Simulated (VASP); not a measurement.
# Y5F in VASP: further runs

The runs below take Y5F through single point, relaxation of shape and atoms at fixed volume, with PBE.

Everything below comes from runs of VASP 6.6.1. Logs are shortened: lines on timing, memory, paths and dates and some standing lists are left out, and cuts for length are marked.

## (1) The cell of the first run

The typed cell holds 12 atoms: a = 6.240 Å, b = 6.237 Å, c = 9.482 Å, α = 103.06°, β = 108.80°, γ = 99.51°.

## (2) Single point, PBE

INCAR

```
PREC = Accurate ; ENCUT = 520
EDIFF = 1E-7 ; ISMEAR = 0
SIGMA = 0.2 ; LREAL = F
LASPH = T ; NELM = 100
ALGO = Normal ; ISIF = 2
LWAVE = F ; LCHARG = F
GGA = PE ; NBANDS = 74
```

KPOINTS

```
Automatic mesh
0
Gamma
  4 4 4
```

POSCAR

```
Y5F
1.0
    4.0385522248      4.0320147638     -2.5249037887
   -4.0347320412      4.0296738808      2.5271615604
    4.0350468461     -4.0265685906      7.5765700605
Y F
10 2
Direct
    0.6002256270      0.5510755807      0.3494239108
    0.5997059413      0.0510761586      0.8491783477
    0.3999619871      0.9487161821      0.1506729707
    0.4004172600      0.4484630470      0.6505329030
    0.2021352852      0.8511368596      0.4505092474
    0.2017328370      0.3508413904      0.9502729443
    0.7976074803      0.6491834230      0.0495308152
    0.7980901089      0.1492225460      0.5499233881
    0.9998477750      0.2500707856      0.2499841154
   -0.0001938420      0.7500452832      0.7498068227
    0.9998868498      1.0002937067      0.0000592191
    0.0005826904      0.4998750370      0.5001053155
```

Potentials or basis: VASP PAW PBE potentials, release 64 (Y_sv, F).

On the command line:

```bash
> cat potpaw_PBE.64/Y_sv/POTCAR potpaw_PBE.64/F/POTCAR > POTCAR
> mpirun -np 1 vasp_std > vasp.out
```

OUTCAR:

```text
PREC = Accurate
   ENCUT = 520
   EDIFF = 1E-7
   ISMEAR = 0
   LREAL = F
   LASPH = T
   NELM = 100
   ISIF = 2
   GGA = PE

 ion  position               nearest neighbor table
   1  0.600  0.551  0.349-  12 2.56   7 3.57   8 3.58   6 3.58   5 3.59   3 3.59   9 3.59  10 3.59
                             3 3.60   4 3.60   9 3.61   5 3.62   8 3.62
   2  0.600  0.051  0.849-  11 2.56   8 3.57   5 3.58   7 3.58   6 3.58   4 3.59  10 3.59   9 3.60
                             4 3.60   3 3.60  10 3.61   6 3.62   7 3.62
   3  0.400  0.949  0.151-  11 2.56   5 3.57   6 3.58   7 3.58   8 3.58   1 3.59   9 3.59  10 3.60
                             1 3.60   2 3.60   9 3.61   7 3.62   6 3.62
   4  0.400  0.448  0.651-  12 2.56   5 3.58   6 3.58   8 3.58   7 3.58   2 3.59   9 3.60  10 3.60
                             2 3.60   1 3.60  10 3.61   8 3.62   5 3.62
   5  0.202  0.851  0.451-  12 2.56   3 3.57   4 3.58   2 3.58   8 3.58   1 3.59  10 3.59   9 3.60
                             8 3.60   7 3.61   9 3.61   1 3.62   4 3.62
   6  0.202  0.351  0.950-  11 2.56   4 3.58   3 3.58   1 3.58   2 3.58   7 3.58   9 3.59  10 3.59
                             8 3.60   7 3.61  10 3.61   2 3.62   3 3.62
   7  0.798  0.649  0.050-  11 2.56   1 3.57   4 3.58   2 3.58   3 3.58   6 3.58  10 3.59   9 3.60
                             6 3.61   5 3.61   9 3.61   2 3.62   3 3.62
   8  0.798  0.149  0.550-  12 2.56   2 3.57   4 3.58   1 3.58   3 3.58   5 3.58  10 3.59   9 3.59
                             6 3.60   5 3.60  10 3.61   1 3.62   4 3.62
   9  1.000  0.250  0.250-  12 2.52  11 2.52   1 3.59   6 3.59   3 3.59   8 3.59   7 3.60   5 3.60
                             4 3.60   2 3.60   5 3.61   7 3.61   3 3.61   1 3.61
  10  1.000  0.750  0.750-  12 2.53  11 2.53   5 3.59   2 3.59   8 3.59   1 3.59   7 3.59   6 3.59
                             4 3.60   3 3.60   8 3.61   4 3.61   6 3.61   2 3.61
  11  1.000  0.000  0.000-   9 2.52  10 2.53   6 2.56   7 2.56   2 2.56   3 2.56
  12  0.001  0.500  0.500-   9 2.52  10 2.53   4 2.56   5 2.56   8 2.56   1 2.56

  LATTYP: Found a triclinic cell.
 ALAT       =    14.8453046442
 B/A-ratio  =     1.0876762456
 C/A-ratio  =     1.4652313671
 COS(alpha) =     0.0003482386
 COS(beta)  =     0.5748668923
 COS(gamma) =     0.8160134305

  Lattice vectors:

 A1 = (  12.1118364908,   4.0343556468,  -7.5769691378)
 A2 = (  16.1468833369,   0.0077870562,  -0.0003990773)
 A3 = (   0.0031905738,   8.0554780642, -20.2052054701)

Analysis of symmetry for initial positions (statically):
=====================================================================
 Subroutine PRICEL returns:
 Original cell was already a primitive cell.

 Routine SETGRP: Setting up the symmetry group for a
 triclinic supercell.

 Subroutine GETGRP returns: Found  1 space group operations
 (whereof  1 operations were pure point group operations)
 out of a pool of  2 trial point group operations.

The static configuration has the point symmetry C_1 .

Analysis of symmetry for dynamics (positions and initial velocities):
=====================================================================
 Subroutine PRICEL returns:
 Original cell was already a primitive cell.

 Routine SETGRP: Setting up the symmetry group for a
 triclinic supercell.

 Subroutine GETGRP returns: Found  1 space group operations
 (whereof  1 operations were pure point group operations)
 out of a pool of  2 trial point group operations.

The dynamic configuration has the point symmetry C_1 .

 Subroutine INISYM returns: Found  1 space group operations
 (whereof  1 operations are pure point group operations),
 and found     1 'primitive' translations

----------------------------------------------------------------------------------------

                                     Primitive cell

  volume of cell :     328.8035

  direct lattice vectors                    reciprocal lattice vectors
     4.038552225  4.032014764 -2.524903789     0.123803118  0.123984836 -0.000041963
    -4.034732041  4.029673881  2.527161560    -0.061988834  0.124045157  0.098937141
     4.035046846 -4.026568591  7.576570060     0.061933930 -0.000057067  0.098971421

  length of vectors
     6.240367479  6.237297474  9.481522639     0.175212595  0.170347804  0.116752547

  position of ions in fractional coordinates (direct lattice)
     0.600225627  0.551075581  0.349423911
     0.599705941  0.051076159  0.849178348
     0.399961987  0.948716182  0.150672971
     0.400417260  0.448463047  0.650532903
     0.202135285  0.851136860  0.450509247
     0.201732837  0.350841390  0.950272944
     0.797607480  0.649183423  0.049530815
     0.798090109  0.149222546  0.549923388
     0.999847775  0.250070786  0.249984115
     0.999806158  0.750045283  0.749806823
     0.999886850  0.000293707  0.000059219
     0.000582690  0.499875037  0.500105316

  ion indices of the primitive-cell ions
   primitive index   ion index
                 1           1
                 2           2
                 3           3
                 4           4
                 5           5
                 6           6
                 7           7
                 8           8
                 9           9
                10          10
                11          11
                12          12

----------------------------------------------------------------------------------------

 KPOINTS: Automatic mesh

Automatic generation of k-mesh.
 Grid dimensions read from file:
 generate k-points for:    4    4    4

 Generating k-lattice:

  Cartesian coordinates                     Fractional coordinates (reciprocal lattice)
     0.030950780  0.030996209 -0.000010491     0.250000000  0.000000000 -0.000000000
    -0.015497208  0.031011289  0.024734285    -0.000000000  0.250000000  0.000000000
     0.015483482 -0.000014267  0.024742855     0.000000000  0.000000000  0.250000000

  Length of vectors
     0.043803149  0.042586951  0.029188137

  Shift w.r.t. Gamma in fractional coordinates (k-lattice)
     0.000000000  0.000000000  0.000000000

 Subroutine IBZKPT returns following result:
 ===========================================

 Found     36 irreducible k-points:

 Following reciprocal coordinates:
            Coordinates               Weight
  0.000000  0.000000  0.000000      1.000000
  0.250000  0.000000 -0.000000      2.000000
  0.500000  0.000000 -0.000000      1.000000
  0.000000  0.250000  0.000000      2.000000
  0.250000  0.250000 -0.000000      2.000000
  0.500000  0.250000 -0.000000      2.000000
[... 16 lines left out ...]
 -0.000000 -0.250000  0.250000      2.000000
  0.250000 -0.250000  0.250000      2.000000
 [... further k-points ...]
   k-points           NKPTS =     36   k-points in BZ     NKDIM =     36   number of bands    NBANDS=     74
   number of dos      NEDOS =    301   number of ions     NIONS =     12
   total plane-waves  NPLWV = 165888
   dimension x,y,z NGX =    48 NGY =   48 NGZ =   72
   dimension x,y,z NGXF=    96 NGYF=   96 NGZF=  144
   ions per type =              10   2
   NGX,Y,Z   is equivalent  to a cutoff of  12.79, 12.79, 12.62 a.u.
   NGXF,Y,Z  is equivalent  to a cutoff of  25.57, 25.59, 25.25 a.u.
 SYSTEM =  unknown system
   PREC   = accura    normal or accurate (medium, high low for compatibility)
   ISTART =      0    job   : 0-new  1-cont  2-samecut
   ICHARG =      2    charge: 1-file 2-atom 10-const
   ISPIN  =      1    spin polarized calculation?
   LNONCOLLINEAR =      F non collinear calculations
   LSORBIT =      F    spin-orbit coupling
   LASPH  =      T    aspherical Exc in radial PAW
   ENCUT  =  520.0 eV  38.22 Ry    6.18 a.u.  11.60 11.60 17.63*2*pi/ulx,y,z
   NELM   =    100;   NELMIN=  2; NELMDL= -5     # of ELM steps
   EDIFF  = 0.1E-06   stopping-criterion for ELM
   LREAL  =      F    real-space projection
   EDIFFG = 0.1E-05   stopping-criterion for IOM
   NSW    =      0    number of steps for IOM
   IBRION =     -1    ionic relax: 0-MD 1-quasi-New 2-CG
   NFREE  =      0    steps in history (QN), initial steepest desc. (CG)
   ISIF   =      2    stress and relaxation
   ISYM   =      2    0-nonsym 1-usesym 2-fastsym
   POTIM  = 0.5000    time-step for ionic-motion
   TEBEG  =    0.0;   TEEND  =   0.0 temperature during run
   PSTRESS=    0.0 pullay stress
   NELECT =     124.0000    total number of electrons
   NUPDOWN=      -1.0000    fix difference up-down
   EMIN   =  10.00;   EMAX   =-10.00  energy-range for DOS
   EFERMI =   0.00;   METHOD = LEGACY
   ISMEAR =     0;   SIGMA  =   0.20  broadening in eV -4-tet -1-fermi 0-gaus
   EFERMI_NEDOS =   21; number of points for ismear=-14 and -15
   IALGO  =     38    algorithm
   IMIX   =      4    mixing-type and parameters
     AMIX     =   0.40;   BMIX     =  1.00
     AMIX_MAG =   1.60;   BMIX_MAG =  1.00
  volume/ion in A,a.u.               =      27.40       184.91
  Fermi-wavevector in a.u.,A,eV,Ry     =   1.182778  2.235126 19.034060  1.398964
  Thomas-Fermi vector in A             =   2.319026
   LORBIT       =      0    0 simple, 1 ext, 2 COOP (PROOUT), +10 PAW based schemes
   GGA     = PE    functional components
   LHFCALC =     F    Hartree Fock is set to
   AEXX    =    0.0000 exact exchange contribution
   IVDW    =     0    specifies the selected vdW correction
   LEPSILON=     F    determine dielectric tensor
   LRPA    =     F    only Hartree local field effects (RPA)
 non-spin polarized calculation
 Gauss-broadening in eV      SIGMA  =   0.20
  energy-cutoff  :      520.00
  volume of cell :      328.80
 maximum number of plane-waves:      8875
 NGX is ok and might be reduce to    48

 number of electron     124.0000001 magnetization

 Free energy of the ion-electron system (eV)
  ---------------------------------------------------
  ext. energy  EPLUGINS =         0.00000000
  ---------------------------------------------------
  free energy    TOTEN  =       -77.26951091 eV

  energy without entropy =      -76.96324743  energy(sigma->0) =      -77.11637917

 E-fermi :   3.4862     XC(G=0):  -9.6695

 val. band max:        3.4847726433   @ k =  -0.2500   0.2500   0.0000
 cond. band min:       3.5000918010   @ k =   0.5000   0.5000   0.2500
 fundamental gap:      0.0153191577
 Fermi energy:         3.4861638169

 k-point     1 :       0.0000    0.0000    0.0000
  band No.  band energies     occupation
      1     -39.3528      2.00000
      2     -39.3402      2.00000
      3     -39.2520      2.00000
      4     -39.2281      2.00000
      5     -39.2212      2.00000
      6     -39.2100      2.00000
[... 66 lines left out ...]
     73       4.9112      0.00000
     74       5.1061      0.00000

 k-point     2 :       0.2500    0.0000   -0.0000
  band No.  band energies     occupation
      1     -39.3496      2.00000
      2     -39.3401      2.00000
      3     -39.2494      2.00000
      4     -39.2288      2.00000
      5     -39.2181      2.00000
      6     -39.2140      2.00000
[... 66 lines left out ...]
     73       4.9688      0.00000
     74       5.0553      0.00000

 k-point     3 :       0.5000    0.0000   -0.0000
  band No.  band energies     occupation
      1     -39.3463      2.00000
      2     -39.3400      2.00000
      3     -39.2454      2.00000
      4     -39.2285      2.00000
      5     -39.2211      2.00000
      6     -39.2198      2.00000
[... 1606 lines left out ...]
     73       4.9754      0.00000
     74       5.0406      0.00000

 k-point    24 :       0.2500   -0.2500    0.2500
  band No.  band energies     occupation
      1     -39.3471      2.00000
      2     -39.3401      2.00000
      3     -39.2452      2.00000
      4     -39.2315      2.00000
      5     -39.2139      2.00000
      6     -39.2116      2.00000
[... 66 lines left out ...]
     73       4.8697      0.00000
     74       4.9920      0.00000

 [... further k-points ...]
[... 5 lines left out ...]
  --------------------------------------------------------------------------------------
  -------------------------------------------------------------------------------------
  Total       -0.2334650     -0.1820268     -0.1112248     -0.0343307     -0.0247338     -0.0179878
  in kB       -1.1376167     -0.8869712     -0.5419707     -0.1672847     -0.1205215     -0.0876498
  external PRESSURE =      -0.8555195 kB  Pullay stress =       0.0000000 kB

 VOLUME and BASIS-vectors are now :
 -----------------------------------------------------------------------------
  energy-cutoff  :      520.00
  volume of cell :      328.80
      direct lattice vectors                 reciprocal lattice vectors
     4.038552225  4.032014764 -2.524903789     0.123803118  0.123984836 -0.000041963
    -4.034732041  4.029673881  2.527161560    -0.061988834  0.124045157  0.098937141
     4.035046846 -4.026568591  7.576570060     0.061933930 -0.000057067  0.098971421

 POSITION                                       TOTAL-FORCE (eV/Angst)
 -----------------------------------------------------------------------------------
      1.61054      3.23379      2.52458        -0.005713     -0.000926      0.003743
      5.64234     -0.79543      5.04874         0.004941     -0.000067      0.010628
     -1.60458      4.82897      2.52928        -0.002311      0.000580      0.000584
      2.43261      0.80223      5.05113        -0.009859     -0.000141      0.005925
     -0.79995      2.43081      5.05390         0.004372     -0.012242     -0.011023
      3.23355     -1.59917      7.57709         0.006645     -0.006811      0.001008
      0.80176      5.63252      0.00198         0.001615      0.010360     -0.000108
      4.84002      1.60493      2.52854        -0.006089      0.011152     -0.011375
      4.03767      4.03253      0.00147         0.001998      0.000877     -0.001840
      4.03704      4.03452      5.05204         0.008485      0.000029      0.004367
      4.03715      4.03250     -2.52343         0.002418     -0.001702     -0.002339
      0.00344      0.00297      5.05088        -0.006503     -0.001109      0.000431
 -----------------------------------------------------------------------------------
    total drift:                               -0.000079      0.000035      0.000053

  FREE ENERGIE OF THE ION-ELECTRON SYSTEM (eV)
  ---------------------------------------------------
  free  energy   TOTEN  =       -77.2695109086 eV

  energy  without entropy=      -76.9632474319  energy(sigma->0) =      -77.11637917
```

It took 48 min on 1 thread of AMD EPYC 7R13, shared host; peak memory 0.84 GiB.

Results:

| Item | Value |
| --- | --- |
| Free energy | -77.2695 eV |
| Pressure | -0.1 GPa |
| Largest force | 0.017 eV/Å |
| Band gap on the k mesh | zero (bands 62 and 63 overlap by 0.32 eV) |

Forces on the atoms (eV/Å):
```
Y   -0.006 -0.001  0.004
Y    0.005  0.000  0.011
Y   -0.002  0.001  0.001
Y   -0.010  0.000  0.006
Y    0.004 -0.012 -0.011
Y    0.007 -0.007  0.001
Y    0.002  0.010  0.000
Y   -0.006  0.011 -0.011
Y    0.002  0.001 -0.002
Y    0.008  0.000  0.004
F    0.002 -0.002 -0.002
F   -0.007 -0.001  0.000
```

## (3) Relaxation of shape and atoms at fixed volume, PBE (25.73 Å³/atom)

INCAR

```
PREC = Accurate ; ENCUT = 600
EDIFF = 1E-6 ; ISMEAR = 0
SIGMA = 0.1 ; LREAL = False
LASPH = True ; NELM = 60
ALGO = Fast ; ISIF = 4
LWAVE = False ; LCHARG = False
GGA = PE ; IBRION = 2
NSW = 50 ; EDIFFG = -0.01
```

KPOINTS

```
Automatic mesh
0
Gamma
  8 8 8
```

POSCAR

```
Y5F
1.0
   -3.9442930522      3.9442930522      2.4805046178
    3.9442930522     -3.9442930522      2.4805046178
    3.9442930522      3.9442930522     -2.4805046178
Y F
5 1
Direct
    0.9005636366      0.6987464054      0.5993100420
    0.0994363634      0.3012535946      0.4006899580
    0.3012535946      0.9005636366      0.2018172312
    0.6987464054      0.0994363634      0.7981827688
    0.5000000000      0.5000000000      0.0000000000
    0.0000000000      0.0000000000      0.0000000000
```

Potentials or basis: VASP PAW PBE potentials, release 64 (Y_sv, F).

On the command line:

```bash
> cat potpaw_PBE.64/Y_sv/POTCAR potpaw_PBE.64/F/POTCAR > POTCAR
> mpirun -np 1 vasp_std > vasp.out
```

It took 51 min on 1 thread of Oxide Virtual Turin-like, shared host; peak memory 0.65 GiB.

It converged, with:

- Free energy: -38.4874 eV
- Energy gained by relaxing: 0.1 meV/atom
- Ionic steps: 3
- Pressure after relaxing: 3.0 GPa
- Largest force after relaxing: 0.006 eV/Å
- Band gap on the k mesh: zero (bands 31 and 32 overlap by 0.48 eV)

Forces on the atoms (eV/Å):
```
Y    0.002 -0.006  0.000
Y   -0.002  0.006  0.000
Y   -0.006 -0.002  0.000
Y    0.006  0.002  0.000
Y    0.000  0.000  0.000
F    0.000  0.000  0.000
```

Step by step:
```
step  energy change (eV)  largest force (eV/Å)  pressure (GPa)  volume (Å³)
   1              0.0000                0.0323            3.02       154.36
   2             -0.0002                0.0205            3.00       154.36
   3             -0.0003                0.0063            2.99       154.36
```

Final structure:
```
Y F
1.0
    -3.94679    3.94679    2.47737
     3.94679   -3.94679    2.47737
     3.94679    3.94679   -2.47737
Y F
5 1
Direct
  0.90027 0.69830 0.59856
  0.09973 0.30170 0.40144
  0.30170 0.90027 0.20197
  0.69830 0.09973 0.79803
  0.50000 0.50000 0.00000
  0.00000 0.00000 0.00000
```

Levels at points of the mesh, in eV from the Fermi level:
```csv
k point,band 27,band 28,band 29,band 30,band 31,band 32,band 33,band 34,band 35,band 36
"(0.00, 0.00, 0.00)",-0.85,-0.85,-0.24,-0.24,-0.04,0.20,0.23,0.36,0.79,0.79
"(0.50, 0.00, 0.00)",-1.66,-0.74,-0.56,0.00,0.04,0.31,0.39,0.45,0.76,1.15
"(0.50, 0.50, 0.00)",-1.52,-1.13,-0.65,-0.53,-0.09,0.24,0.57,0.68,1.07,1.14
"(0.50, 0.50, 0.50)",-2.01,-1.93,-1.14,-0.39,-0.39,-0.14,-0.02,-0.02,1.15,1.73
```
